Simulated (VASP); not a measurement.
# Ge (Fmmm) in VASP: single point with PBE

Aim: the single point of Ge with PBE.

Program: VASP 6.6.1. These are calculated values, not measurements. Logs are shortened: lines on timing, memory, paths and dates and some standing lists are left out, and cuts for length are marked.

## Step 1: The cell of the first run

Symmetry: Fmmm, No. 69, orthorhombic system. Conventional cell: a = 4.324 Å, b = 5.072 Å, c = 7.083 Å, α = 90.00°, β = 90.00°, γ = 90.00°. Within 4.4 Å of Ge (site symmetry mmm) lie 14 Ge at 3.33 to 4.36 Å.

The cell was generated, and may not be a known phase.

## Step 2: Single point, PBE

Input file INCAR:

```
SYSTEM = Ge
  PREC = Accurate
  ENCUT = 500
  EDIFF = 1E-6
  ISMEAR = 0
  SIGMA = 0.1
  LREAL = .False.
  LASPH = .True.
  NELM = 120
  ALGO = Normal
  ISIF = 2
  LWAVE = .False.
  LCHARG = .True.
  GGA = PE
  LELF = .True.
  LVHAR = .True.
  NBANDS = 13
  GGA_COMPAT = .False.
```

Input file KPOINTS:

```
Automatic mesh
0
Gamma
  6 6 6
  0 0 0
```

Input file POSCAR:

```
Ge
1.0
    0.0000000000      2.5360526400      3.5415681900
    2.1621227800      0.0000000000      3.5415681900
    2.1621227800      2.5360526400      0.0000000000
Ge
1
Direct
    0.5000000000      0.5000000000      0.5000000000
```

Potentials or basis: VASP PAW PBE potentials, release 64 (Ge_d).

On the command line:

```
$ cat potpaw_PBE.64/Ge_d/POTCAR > POTCAR
$ mpirun -np 1 vasp_std > vasp.out
```

OUTCAR:

```text
SYSTEM = Ge
   PREC = Accurate
   ENCUT = 500
   EDIFF = 1E-6
   ISMEAR = 0
   LREAL = .False.
   LASPH = .True.
   NELM = 120
   ISIF = 2
   GGA = PE

 ion  position               nearest neighbor table
   1  0.500  0.500  0.500-

  LATTYP: Found a face centered orthorhombic cell.
 ALAT       =     4.3242455600
 B/A-ratio  =     1.1729457103
 C/A-ratio  =     1.6380051229

  Lattice vectors:

 A1 = (   0.0000000000,   2.5360526400,   3.5415681900)
 A2 = (   2.1621227800,   0.0000000000,   3.5415681900)
 A3 = (   2.1621227800,   2.5360526400,   0.0000000000)

Analysis of symmetry for initial positions (statically):
=====================================================================
 Subroutine PRICEL returns:
 Original cell was already a primitive cell.

 Routine SETGRP: Setting up the symmetry group for a
 face centered orthorhombic supercell.

 Subroutine GETGRP returns: Found  8 space group operations
 (whereof  8 operations were pure point group operations)
 out of a pool of  8 trial point group operations.

The static configuration has the point symmetry D_2h.

Analysis of symmetry for dynamics (positions and initial velocities):
=====================================================================
 Subroutine PRICEL returns:
 Original cell was already a primitive cell.

 Routine SETGRP: Setting up the symmetry group for a
 face centered orthorhombic supercell.

 Subroutine GETGRP returns: Found  8 space group operations
 (whereof  8 operations were pure point group operations)
 out of a pool of  8 trial point group operations.

The dynamic configuration has the point symmetry D_2h.

 Subroutine INISYM returns: Found  8 space group operations
 (whereof  8 operations are pure point group operations),
 and found     1 'primitive' translations

----------------------------------------------------------------------------------------

                                     Primitive cell

  volume of cell :      38.8387

  direct lattice vectors                    reciprocal lattice vectors
     0.000000000  2.536052640  3.541568190    -0.231254212  0.197156791  0.141180396
     2.162122780  0.000000000  3.541568190     0.231254212 -0.197156791  0.141180396
     2.162122780  2.536052640  0.000000000     0.231254212  0.197156791 -0.141180396

  length of vectors
     4.355946308  4.149395156  3.332617276     0.335083893  0.335083893  0.335083893

  position of ions in fractional coordinates (direct lattice)
     0.500000000  0.500000000  0.500000000

  ion indices of the primitive-cell ions
   primitive index   ion index
                 1           1

----------------------------------------------------------------------------------------

 KPOINTS: Automatic mesh

Automatic generation of k-mesh.
 Grid dimensions read from file:
 generate k-points for:    6    6    6

 Generating k-lattice:

  Cartesian coordinates                     Fractional coordinates (reciprocal lattice)
    -0.038542369  0.032859465  0.023530066     0.166666667  0.000000000  0.000000000
     0.038542369 -0.032859465  0.023530066     0.000000000  0.166666667  0.000000000
     0.038542369  0.032859465 -0.023530066     0.000000000  0.000000000  0.166666667

  Length of vectors
     0.055847315  0.055847315  0.055847315

  Shift w.r.t. Gamma in fractional coordinates (k-lattice)
     0.000000000  0.000000000  0.000000000

 Subroutine IBZKPT returns following result:
 ===========================================

 Found     46 irreducible k-points:

 Following reciprocal coordinates:
            Coordinates               Weight
  0.000000  0.000000  0.000000      1.000000
  0.166667  0.000000  0.000000      8.000000
  0.333333 -0.000000 -0.000000      8.000000
  0.500000  0.000000  0.000000      4.000000
  0.166667  0.166667  0.000000      2.000000
  0.333333  0.166667 -0.000000      8.000000
[... 16 lines left out ...]
 -0.166667  0.166667  0.166667      8.000000
  0.500000  0.333333  0.166667      4.000000
 [... further k-points ...]
   k-points           NKPTS =     46   k-points in BZ     NKDIM =     46   number of bands    NBANDS=     13
   number of dos      NEDOS =    301   number of ions     NIONS =      1
   total plane-waves  NPLWV =  23040
   dimension x,y,z NGX =    32 NGY =   30 NGZ =   24
   dimension x,y,z NGXF=    64 NGYF=   60 NGZF=   48
   ions per type =               1
   NGX,Y,Z   is equivalent  to a cutoff of  12.21, 12.02, 11.97 a.u.
   NGXF,Y,Z  is equivalent  to a cutoff of  24.43, 24.04, 23.94 a.u.
 SYSTEM =  Ge
   PREC   = accura    normal or accurate (medium, high low for compatibility)
   ISTART =      0    job   : 0-new  1-cont  2-samecut
   ICHARG =      2    charge: 1-file 2-atom 10-const
   ISPIN  =      1    spin polarized calculation?
   LNONCOLLINEAR =      F non collinear calculations
   LSORBIT =      F    spin-orbit coupling
   LASPH  =      T    aspherical Exc in radial PAW
   ENCUT  =  500.0 eV  36.75 Ry    6.06 a.u.   7.94  7.57  6.08*2*pi/ulx,y,z
   NELM   =    120;   NELMIN=  2; NELMDL= -5     # of ELM steps
   EDIFF  = 0.1E-05   stopping-criterion for ELM
   LREAL  =      F    real-space projection
   EDIFFG = 0.1E-04   stopping-criterion for IOM
   NSW    =      0    number of steps for IOM
   IBRION =     -1    ionic relax: 0-MD 1-quasi-New 2-CG
   NFREE  =      0    steps in history (QN), initial steepest desc. (CG)
   ISIF   =      2    stress and relaxation
   ISYM   =      2    0-nonsym 1-usesym 2-fastsym
   POTIM  = 0.5000    time-step for ionic-motion
   TEBEG  =    0.0;   TEEND  =   0.0 temperature during run
   PSTRESS=    0.0 pullay stress
   NELECT =      14.0000    total number of electrons
   NUPDOWN=      -1.0000    fix difference up-down
   EMIN   =  10.00;   EMAX   =-10.00  energy-range for DOS
   EFERMI =   0.00;   METHOD = LEGACY
   ISMEAR =     0;   SIGMA  =   0.10  broadening in eV -4-tet -1-fermi 0-gaus
   EFERMI_NEDOS =   21; number of points for ismear=-14 and -15
   IALGO  =     38    algorithm
   IMIX   =      4    mixing-type and parameters
     AMIX     =   0.40;   BMIX     =  1.00
     AMIX_MAG =   1.60;   BMIX_MAG =  1.00
  volume/ion in A,a.u.               =      38.84       262.10
  Fermi-wavevector in a.u.,A,eV,Ry     =   1.165099  2.201718 18.469301  1.357455
  Thomas-Fermi vector in A             =   2.301629
   LORBIT       =      0    0 simple, 1 ext, 2 COOP (PROOUT), +10 PAW based schemes
   GGA     = PE    functional components
   LHFCALC =     F    Hartree Fock is set to
   AEXX    =    0.0000 exact exchange contribution
   IVDW    =     0    specifies the selected vdW correction
   LEPSILON=     F    determine dielectric tensor
   LRPA    =     F    only Hartree local field effects (RPA)
 non-spin polarized calculation
 Gauss-broadening in eV      SIGMA  =   0.10
  energy-cutoff  :      500.00
  volume of cell :       38.84
 maximum number of plane-waves:      1004
   NGX = 15   NGY = 15   NGZ = 13

 number of electron      14.0000000 magnetization

 Free energy of the ion-electron system (eV)
  ---------------------------------------------------
  ext. energy  EPLUGINS =         0.00000000
  ---------------------------------------------------
  free energy    TOTEN  =        -3.15920547 eV

  energy without entropy =       -3.15276102  energy(sigma->0) =       -3.15598324

 E-fermi :   1.0016     XC(G=0):  -8.0607

 val. band max:        0.9553545582   @ k =  -0.3333   0.3333   0.3333
 cond. band min:       1.0549807338   @ k =   0.5000   0.1667   0.3333
 fundamental gap:      0.0996261756
 Fermi energy:         1.0016010506

 k-point     1 :       0.0000    0.0000    0.0000
  band No.  band energies     occupation
      1     -23.8697      2.00000
      2     -23.8484      2.00000
      3     -23.8295      2.00000
      4     -23.8126      2.00000
      5     -23.7814      2.00000
      6      -8.0945      2.00000
      7       3.1562      0.00000
      8       5.3881      0.00000
      9       5.9332      0.00000
     10       7.1901      0.00000
     11      10.9465      0.00000
     12      10.9684      0.00000
     13      13.3852      0.00000

 k-point     2 :       0.1667    0.0000    0.0000
  band No.  band energies     occupation
      1     -23.8677      2.00000
      2     -23.8491      2.00000
      3     -23.8305      2.00000
      4     -23.8074      2.00000
      5     -23.7828      2.00000
      6      -7.7387      2.00000
      7       2.6165      0.00000
      8       3.4944      0.00000
      9       5.7406      0.00000
     10       8.1126      0.00000
     11      10.5849      0.00000
     12      11.0862      0.00000
     13      13.4677      0.00000

 k-point     3 :       0.3333   -0.0000   -0.0000
  band No.  band energies     occupation
      1     -23.8644      2.00000
      2     -23.8508      2.00000
      3     -23.8320      2.00000
      4     -23.7976      2.00000
      5     -23.7841      2.00000
      6      -6.8005      2.00000
      7       0.1476      2.00000
      8       2.5691      0.00000
      9       5.8746      0.00000
     10       7.2587      0.00000
     11      11.1204      0.00000
     12      11.8401      0.00000
     13      13.8571      0.00000
[... 305 lines left out ...]
 k-point    23 :      -0.1667    0.1667    0.1667
  band No.  band energies     occupation
      1     -23.8617      2.00000
      2     -23.8510      2.00000
      3     -23.8341      2.00000
      4     -23.7930      2.00000
      5     -23.7857      2.00000
      6      -6.4929      2.00000
      7       0.4268      2.00000
      8       2.8742      0.00000
      9       3.6844      0.00000
     10       7.8110      0.00000
     11       9.8337      0.00000
     12      11.4356      0.00000
     13      13.1944      0.00000

 k-point    24 :       0.5000    0.3333    0.1667
  band No.  band energies     occupation
      1     -23.8652      2.00000
      2     -23.8481      2.00000
      3     -23.8315      2.00000
      4     -23.8021      2.00000
      5     -23.7848      2.00000
      6      -6.9443      2.00000
      7       0.0450      2.00000
      8       3.2597      0.00000
      9       3.6185      0.00000
     10      10.4674      0.00000
     11      12.0366      0.00000
     12      12.3699      0.00000
     13      13.5875      0.00000

 [... further k-points ...]

------------------------ aborting loop because EDIFF is reached ----------------------------------------

  FORCE on cell =-STRESS in cart. coord.  units (eV):
  Direction    XX          YY          ZZ          XY          YZ          ZX
  --------------------------------------------------------------------------------------
  -------------------------------------------------------------------------------------
  Total       -2.4990026     -2.6122421     -1.7849975     -0.0000000      0.0000000      0.0000000
  in kB     -103.0891751   -107.7605463    -73.6349444     -0.0000000      0.0000000      0.0000000
  external PRESSURE =     -94.8282219 kB  Pullay stress =       0.0000000 kB

 VOLUME and BASIS-vectors are now :
 -----------------------------------------------------------------------------
  energy-cutoff  :      500.00
  volume of cell :       38.84
      direct lattice vectors                 reciprocal lattice vectors
     0.000000000  2.536052640  3.541568190    -0.231254212  0.197156791  0.141180396
     2.162122780  0.000000000  3.541568190     0.231254212 -0.197156791  0.141180396
     2.162122780  2.536052640  0.000000000     0.231254212  0.197156791 -0.141180396

 POSITION                                       TOTAL-FORCE (eV/Angst)
 -----------------------------------------------------------------------------------
      2.16212      2.53605      3.54157         0.000000      0.000000      0.000000
 -----------------------------------------------------------------------------------
    total drift:                               -0.000000     -0.000000      0.000000

  FREE ENERGIE OF THE ION-ELECTRON SYSTEM (eV)
  ---------------------------------------------------
  free  energy   TOTEN  =        -3.1592054651 eV

  energy  without entropy=       -3.1527610204  energy(sigma->0) =       -3.15598324
```

Wall time 11 s (1 thread of Intel Xeon 8481C, shared host); peak memory 0.16 GiB.

Results:

- Free energy: -3.1592 eV
- Pressure: -9.5 GPa
- Band gap on the k mesh: zero (bands 7 and 8 overlap by 3.33 eV)

Stress tensor (GPa, compression positive):
```
-10.31   0.00   0.00
  0.00 -10.78   0.00
  0.00   0.00  -7.36
```

Levels at points of the mesh, in eV from the Fermi level:
```tsv
k point	band 5	band 6	band 7	band 8	band 9	band 10
(0.00, 0.00, 0.00)	-24.78	-9.10	2.15	4.39	4.93	6.19
(0.50, 0.00, 0.00)	-24.78	-7.09	-2.29	1.42	4.97	5.53
(0.50, 0.50, 0.00)	-24.78	-8.16	-2.32	3.64	4.31	7.91
(0.50, 0.00, 0.50)	-24.77	-5.86	-1.62	0.69	2.80	5.23
(0.00, 0.50, 0.50)	-24.77	-5.54	-0.59	-0.26	1.51	4.84
```

Caveat: the cell stands under tension.

The gap in the log of VASP goes by the Fermi energy; the results here count the filled bands.